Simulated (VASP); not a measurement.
Here is a VASP 6.6.1 calculation.

The input POSCAR:

```
BeOs3
1.0
    3.7095390000      0.0000000000      0.0000000000
    0.0000000000      3.7095390000      0.0000000000
    0.0000000000      0.0000000000      3.7095390000
Os Be
3 1
Direct
    0.0000000000      0.5000000000      0.5000000000
    0.5000000000      0.0000000000      0.5000000000
    0.5000000000      0.5000000000      0.0000000000
    0.0000000000      0.0000000000      0.0000000000
```

Contents of INCAR.step1:

```
PREC = Accurate ; ENCUT = 660
ISMEAR = -1 ; SIGMA = 0.1
LREAL = False ; LASPH = True
NELM = 120 ; NBANDS = 21
GGA = PE ; ALGO = Normal
EDIFF = 1E-5 ; LWAVE = True
LCHARG = False ; GGA_COMPAT = False
```

The input INCAR.step2:

```
PREC = Accurate ; ENCUT = 660
EDIFF = 1E-6 ; ISMEAR = -1
SIGMA = 0.1 ; LREAL = False
LASPH = True ; NELM = 120
ALGO = Normal ; ISIF = 2
LWAVE = False ; LCHARG = False
METAGGA = R2SCAN ; LMIXTAU = True
NBANDS = 21 ; ISTART = 1
GGA_COMPAT = False
```

File KPOINTS:

```
Automatic mesh
0
Gamma
  9 9 9
```

Potentials or basis: VASP PAW PBE potentials, release 64 (Os, Be).

Run with:

```bash
$ cat potpaw_PBE.64/Os/POTCAR potpaw_PBE.64/Be/POTCAR > POTCAR
$ cp INCAR.step1 INCAR
$ mpirun -np 1 vasp_std > vasp.out
$ cp INCAR.step2 INCAR
$ mpirun -np 1 vasp_std > vasp.out
```

(1) Predict the band gap on the k mesh.

(2) What does it give for the pressure?

## Answers

(1) zero (bands 13 and 14 overlap by 1.79 eV).

(2) 12.0 GPa.

Caveat: the cell stands under pressure; the PAW data sets were made with another functional, which shifts forces and pressure a little; spin-orbit coupling is left out, which moves the levels of the heavy elements.

Run time: the r2SCAN single point behind this (4 atoms in its input) needed 2 min of wall time on one MPI rank of Intel Xeon 8481C. The host was shared with other jobs, which can slow a run.
